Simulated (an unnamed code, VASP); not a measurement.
## CoBi in VASP and in the unnamed code

The input INCAR:

```
SYSTEM = CoBi
  PREC = Accurate
  ENCUT = 520
  EDIFF = 1E-8
  ISMEAR = -1
  SIGMA = 0.05
  LREAL = .FALSE.
  LASPH = .TRUE.
  NELM = 150
  ALGO = Normal
  ISIF = 2
  LWAVE = .FALSE.
  LCHARG = .FALSE.
  ISPIN = 2
  MAGMOM = 2 0
  LORBIT = 11
  LMAXMIX = 4
  GGA = PE
  LEFG = .TRUE.
  NBANDS = 23
```

File KPOINTS:

```
Automatic mesh
0
G
  13 13 13
  0 0 0
```

File POSCAR:

```
CoBi
1.0
    0.0000000000      2.7003338995      2.7003338995
    2.7003338995      0.0000000000      2.7003338995
    2.7003338995      2.7003338995      0.0000000000
Co Bi
1 1
Direct
    0.0000000000      0.0000000000      0.0000000000
    0.5000000000      0.5000000000      0.5000000000
```

Input for the unnamed code:

```yaml
crystal:
  lattice:
    - [0.0, 2.7003338995, 2.7003338995]
    - [2.7003338995, 0.0, 2.7003338995]
    - [2.7003338995, 2.7003338995, 0.0]
  atoms:
    - { symbol: Co, position: [0.0, 0.0, 0.0], spin: 2.0 }
    - { symbol: Bi, position: [0.5, 0.5, 0.5] }
magnetization:
  spin_polarized: true
kpoints:
  mp_grid: { grid: [13, 13, 13] }
  band_path:
    path:
      - [0.0, 0.0, 0.0]
      - [0.5, 0.0, 0.5]
      - [0.625, 0.25, 0.625]
      - [0.375, 0.375, 0.75]
      - [0.0, 0.0, 0.0]
      - [0.5, 0.5, 0.5]
      - [0.5, 0.25, 0.75]
      - [0.5, 0.0, 0.5]
    npoints: 14
scf:
  occupations: { method: fermi_dirac, width: 0.05 }
hamiltonian:
  xc: pbe
  pseudopotentials: { kind: paw }
output:
  forces: true
  stress: true
  eigenvalues: true
  efg: { contact_densities: true }
  populations: true
  bader: true
  dos: { projected: true, de: 0.2, e_range: [-14, 8] }
  write_density: true
  write_potential: true
  elf: true
  volumetric_format: npy
```

Alike in both runs: task electric field gradients; functional PBE; k mesh 13 × 13 × 13; occupations fermi-dirac, width 0.05 eV; collinear spin.

|  | VASP | unnamed code |
| --- | --- | --- |
| version | VASP 6.6.1 | unnamed code |
| potentials or method | VASP PAW PBE potentials, release 64 (Co, Bi_d) | PAW with the unnamed code's default frozen-core files, scalar-relativistic |
| plane-wave cutoff (eV) | 520 | 420 |
| valence electrons in the cell | 24 | 32 |

VASP gave:

| Property | Result |
| --- | --- |
| pressure (GPa) | -0.1 |
| net moment per atom (μB) | 0.27 |
| size of the moment on the site where the two differ most (μB) | 0.03 |

Problem. Which values does the unnamed code return?

Solution. Pressure (GPa): 0.0; net moment per atom (μB): 0.27; size of the moment on the site where the two differ most (μB): 0.02.

Site moments also hang on the region over which each program counts them. VASP's potentials hold 24 valence electrons a cell and the unnamed code's 32, so a difference there can come from the potentials and not from the codes.

Spin-orbit coupling is off throughout.

Run times:

|  | VASP | unnamed code |
| --- | --- | --- |
| wall time | not given | 19 s |
| run on | 1 core | 1 thread |
| processor | Intel Xeon Platinum 8488C (Sapphire Rapids) | not recorded |
| launch command | `mpirun -np 1 vasp_std > vasp.out` | `dft run input.yaml --threads 1 --pin off --max-ram 3072MiB --backend cpu --events-out ev --progress --plain --runs-dir out` |

Each run was timed once on a host shared with other jobs, which can slow it. A time includes anything else that the run computed. The unnamed code was a development build.
